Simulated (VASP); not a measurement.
# Sr2Mg (P6_3/mmc) in VASP: notebook, part 2 of 2

VASP 6.6.1. The steps go on from the part before.

### Step 3. Single point, LDA

Input file INCAR:

```
  ALGO = Normal
  EDIFF = 1E-6
  ENCUT = 600
  GGA_COMPAT = False
  ISIF = 2
  ISMEAR = -1
  LASPH = True
  LCHARG = False
  LREAL = False
  LWAVE = False
  NBANDS = 31
  NELM = 120
  PREC = Accurate
  SIGMA = 0.1
```

Input file KPOINTS:

```
k-points
0
Gamma
  3 3 1
```

Input file POSCAR:

```
Sr2Mg
1.0
    4.2550600000      0.0000000000      0.0000000000
   -2.1275300000      3.6849900546      0.0000000000
    0.0000000000      0.0000000000     17.3922670000
Sr Mg
4 2
Direct
    0.6666666667      0.3333333333      0.4000390000
    0.3333333333      0.6666666667      0.5999610000
    0.3333333333      0.6666666667      0.9000390000
    0.6666666667      0.3333333333      0.0999610000
    0.3333333333      0.6666666667      0.2500000000
    0.6666666667      0.3333333333      0.7500000000
```

Potentials or basis: VASP PAW LDA potentials, release 64 (Sr_sv, Mg).

On the command line:

```
$ cat potpaw_LDA.64/Sr_sv/POTCAR potpaw_LDA.64/Mg/POTCAR > POTCAR
$ mpirun -np 1 vasp_std > vasp.out
```

OUTCAR:

```text
EDIFF = 1E-6
   ENCUT = 600
   ISIF = 2
   ISMEAR = -1
   LASPH = True
   LREAL = False
   NELM = 120
   PREC = Accurate

 ion  position               nearest neighbor table
   1  0.667  0.333  0.400-   5 3.58   5 3.58   5 3.58   2 4.26   2 4.26   2 4.26
   2  0.333  0.667  0.600-   6 3.58   6 3.58   6 3.58   1 4.26   1 4.26   1 4.26
   3  0.333  0.667  0.900-   6 3.58   6 3.58   6 3.58   4 4.26   4 4.26   4 4.26
   4  0.667  0.333  0.100-   5 3.58   5 3.58   5 3.58   3 4.26   3 4.26   3 4.26
   5  0.333  0.667  0.250-   1 3.58   4 3.58   1 3.58   4 3.58   1 3.58   4 3.58
   6  0.667  0.333  0.750-   2 3.58   3 3.58   2 3.58   3 3.58   2 3.58   3 3.58

  LATTYP: Found a hexagonal cell.
 ALAT       =     4.2550600000
 C/A-ratio  =     4.0874316696

  Lattice vectors:

 A1 = (   4.2550600000,   0.0000000000,   0.0000000000)
 A2 = (  -2.1275300000,   3.6849900546,   0.0000000000)
 A3 = (   0.0000000000,   0.0000000000,  17.3922670000)

Analysis of symmetry for initial positions (statically):
=====================================================================
 Subroutine PRICEL returns:
 Original cell was already a primitive cell.
[... 162 lines left out ...]
 fundamental gap:      0.0817344287
 Fermi energy:         1.4143888296

 k-point     1 :       0.0000    0.0000    0.0000
  band No.  band energies     occupation
      1     -34.8774      2.00000
      2     -34.8772      2.00000
      3     -34.8697      2.00000
      4     -34.8696      2.00000
      5     -17.0429      2.00000
      6     -17.0348      2.00000
[... 91 lines left out ...]
     30       2.2049      0.00074
     31       2.6159      0.00001

------------------------ aborting loop because EDIFF is reached ----------------------------------------

  FORCE on cell =-STRESS in cart. coord.  units (eV):
  Direction    XX          YY          ZZ          XY          YZ          ZX
  --------------------------------------------------------------------------------------
  -------------------------------------------------------------------------------------
  Total       -2.1662944     -2.1662944     -2.9571615      0.0000000     -0.0000000      0.0000000
  in kB      -12.7271119    -12.7271119    -17.3735044      0.0000000     -0.0000000      0.0000000
  external PRESSURE =     -14.2759094 kB  Pullay stress =       0.0000000 kB

 VOLUME and BASIS-vectors are now :
 -----------------------------------------------------------------------------
  energy-cutoff  :      600.00
  volume of cell :      272.71
      direct lattice vectors                 reciprocal lattice vectors
     4.255060000  0.000000000  0.000000000     0.235014312  0.135685577  0.000000000
    -2.127530000  3.684990055  0.000000000     0.000000000  0.271371153  0.000000000
     0.000000000  0.000000000 17.392267000     0.000000000  0.000000000  0.057496817

 POSITION                                       TOTAL-FORCE (eV/Angst)
 -----------------------------------------------------------------------------------
      2.12753      1.22833      6.95759         0.000000     -0.000000     -0.114123
     -0.00000      2.45666     10.43468        -0.000000      0.000000      0.114123
     -0.00000      2.45666     15.65372         0.000000      0.000000     -0.114123
      2.12753      1.22833      1.73855        -0.000000     -0.000000      0.114123
     -0.00000      2.45666      4.34807         0.000000      0.000000      0.000000
      2.12753      1.22833     13.04420         0.000000      0.000000      0.000000
 -----------------------------------------------------------------------------------
    total drift:                               -0.000000      0.000000     -0.000000

  FREE ENERGIE OF THE ION-ELECTRON SYSTEM (eV)
  ---------------------------------------------------
  free  energy   TOTEN  =       -10.4171809866 eV

  energy  without entropy=      -10.1232217643  energy(sigma->0) =      -10.27020138
```

OSZICAR:

```text
N       E                     dE             d eps       ncg     rms          rms(c)
DAV:   1     0.284646080746E+03    0.28465E+03   -0.20017E+04   194   0.129E+03
DAV:   2     0.174298025879E+02   -0.26722E+03   -0.26081E+03   207   0.292E+02
DAV:   3    -0.836136226372E+01   -0.25791E+02   -0.25470E+02   285   0.617E+01
DAV:   4    -0.103770470995E+02   -0.20157E+01   -0.19943E+01   276   0.158E+01
DAV:   5    -0.104767106675E+02   -0.99664E-01   -0.99226E-01   284   0.314E+00    0.254E+01
DAV:   6    -0.104344418203E+02    0.42269E-01   -0.10041E-01   268   0.186E+00    0.144E+01
DAV:   7    -0.104179624909E+02    0.16479E-01   -0.85393E-02   228   0.203E+00    0.667E-01
DAV:   8    -0.104172617987E+02    0.70069E-03   -0.77809E-03   308   0.335E-01    0.372E-01
DAV:   9    -0.104171429100E+02    0.11889E-03   -0.11348E-03   276   0.134E-01    0.686E-02
DAV:  10    -0.104171809607E+02   -0.38051E-04   -0.15488E-04   285   0.410E-02    0.342E-02
DAV:  11    -0.104171811774E+02   -0.21672E-06   -0.13527E-05   228   0.162E-02    0.855E-03
DAV:  12    -0.104171809866E+02    0.19080E-06   -0.69244E-07   173   0.419E-03
   1 F= -.10417181E+02 E0= -.10270201E+02  d E =-.293959E+00
```

stdout:

```text
POSCAR found type information on POSCAR SrMg
 POSCAR found :  2 types and       6 ions
 scaLAPACK will be used
 LDA part: xc-table for (Slater(with rela. corr.)+CA(PZ))
 , standard interpolation
 POSCAR, INCAR and KPOINTS ok, starting setup
 FFT: planning ... GRIDC
 FFT: planning ... GRID_SOFT
 FFT: planning ... GRID
 WAVECAR not read
 entering main loop
```

Wall time 92 s (1 thread of Intel Xeon (Emerald Rapids), shared host); peak memory 0.33 GiB.

Results:

| Quantity | Value |
| --- | --- |
| Free energy | -10.4172 eV |
| Pressure | -1.4 GPa |
| Largest force | 0.114 eV/Å |
| Band gap on the k mesh | zero (bands 22 and 23 overlap by 0.08 eV) |

Forces in eV/Å, atoms in the order of the input:
```
Sr   0.000  0.000 -0.114
Sr   0.000  0.000  0.114
Sr   0.000  0.000 -0.114
Sr   0.000  0.000  0.114
Mg   0.000  0.000  0.000
Mg   0.000  0.000  0.000
```

Stress tensor (GPa, compression positive):
```
-1.27  0.00  0.00
 0.00 -1.27  0.00
 0.00  0.00 -1.74
```

Caveat: the k points lie up to 0.57 Å⁻¹ apart.

### Step 4. Single point, LDA

Input file INCAR:

```
ALGO = Normal ; EDIFF = 1E-6
ENCUT = 600 ; GGA = CA
GGA_COMPAT = F ; ISIF = 2
ISMEAR = -1 ; LASPH = T
LCHARG = T ; LELF = T
LREAL = F ; LVHAR = T
LWAVE = F ; NBANDS = 31
NELM = 120 ; PREC = Accurate
SIGMA = 0.1
```

Input file KPOINTS:

```
k-points
0
Gamma
  4 4 1
```

POSCAR is that of step 3.

On the command line:

```
$ cat potpaw_LDA.64/Sr_sv/POTCAR potpaw_LDA.64/Mg/POTCAR > POTCAR
$ mpirun -np 1 vasp_std > vasp.out
```

Wall time 40 s (1 thread of Intel Xeon 8481C, shared host); peak memory 0.34 GiB.

The run converged. Its results:

- Free energy: -10.6698 eV
- Pressure: -1.4 GPa
- Largest force: 0.034 eV/Å
- Band gap on the k mesh: zero (bands 22 and 23 overlap by 0.28 eV)

Forces on the atoms (eV/Å):
```
Sr   0.000  0.000 -0.034
Sr   0.000  0.000  0.034
Sr   0.000  0.000 -0.034
Sr   0.000  0.000  0.034
Mg   0.000  0.000  0.000
Mg   0.000  0.000  0.000
```

Stress tensor (GPa, compression positive):
```
-1.30  0.00  0.00
 0.00 -1.30  0.00
 0.00  0.00 -1.67
```

Levels at points of the mesh, in eV from the Fermi level:
```csv
k point,band 18,band 19,band 20,band 21,band 22,band 23,band 24,band 25,band 26,band 27
"(0.00, 0.00, 0.00)",-4.13,-3.21,-2.08,-1.85,-0.50,0.55,1.45,1.90,2.16,2.16
"(0.50, 0.00, 0.00)",-2.09,-1.41,-1.21,-0.79,-0.54,0.05,0.18,0.47,0.51,0.54
```

Caveat: the k points lie up to 0.43 Å⁻¹ apart.

### Step 5. Summary

| k mesh | gap on the mesh (eV) | pressure (GPa) | largest force (eV/Å) |
| --- | --- | --- | --- |
| 2 × 2 × 1 | 0.48 | -2.9 | 0.09 |
| 3 × 3 × 1 | none | -1.4 | 0.11 |
| 4 × 4 × 1 | none | -1.4 | 0.03 |

Alike in all rows: task single point; level LDA; potentials or basis VASP PAW LDA potentials, release 64 (Sr_sv, Mg); no spin polarisation; cell as given; cutoff (eV) 600; smearing fermi-dirac 0.1 eV.

Caveats: all runs use coarse meshes.

Absolute energies hang on the potentials; compare differences alone.

The gap in the log of VASP goes by the Fermi energy; the results here count the filled bands.